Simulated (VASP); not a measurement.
Wanted: the native input for a VASP 6.6.1 run.

* Task: single point
* Functional: PBE
* Potentials or basis: VASP PAW PBE potentials, release 64 (Na_pv, Cl, Mg, Se)
* Cutoff: 520 eV
* k mesh: 6 × 6 × 4
* Occupations: gaussian, width 0.03 eV
* Spin: no spin polarisation
* Dipole correction: no
* Further INCAR settings: ALGO = Normal; EDIFF = 1e-06; NBANDS = 32

The structure of NaMgSeCl lies in POSCAR:

```
NaMgSeCl
1.0
    3.8949183859      0.0000000000      0.0000000000
    0.0000000000      3.8949183859      0.0000000000
    0.0000000000      0.0000000000     11.1774818625
Na Cl Mg Se
2 2 2 2
Direct
    0.0000000000      0.0000000000      0.0073860918
    0.5000000000      0.5000000000      0.2519172748
    0.5000000000      0.5000000000     -0.0004553660
    0.0000000000      0.0000000000      0.2597587326
    1.0000000000      1.0000000000      0.5129430140
    0.5000000000      0.5000000000      0.7463603526
    0.5000000000      0.5000000000      0.5068482196
    1.0000000000      1.0000000000      0.7524551470
```

The input as run:

INCAR

```
ALGO = Normal
EDIFF = 1E-6
ENCUT = 520
GGA = PE
GGA_COMPAT = False
ISIF = 2
ISMEAR = 0
LASPH = True
LCHARG = False
LREAL = False
LWAVE = False
NBANDS = 32
NELM = 120
PREC = Accurate
SIGMA = 0.03
```

KPOINTS

```
k-points
0
Gamma
  6 6 4
```

Potentials or basis: VASP PAW PBE potentials, release 64 (Na_pv, Cl, Mg, Se).

Command:

```bash
$ cat potpaw_PBE.64/Na_pv/POTCAR potpaw_PBE.64/Cl/POTCAR potpaw_PBE.64/Mg/POTCAR potpaw_PBE.64/Se/POTCAR > POTCAR
$ mpirun -np 1 vasp_std > vasp.out
```

Results of the run:

```yaml
Pressure: 1.0 GPa
Largest_force: 0.009 eV/Å
Band_gap_on_the_k_mesh: 2.66 eV (least direct gap 2.71 eV)
```

Run time: 2.4 min on 1 thread of Intel(R) Xeon(R) Processor (Emerald Rapids), with other jobs on the host, peak memory 0.36 GiB.
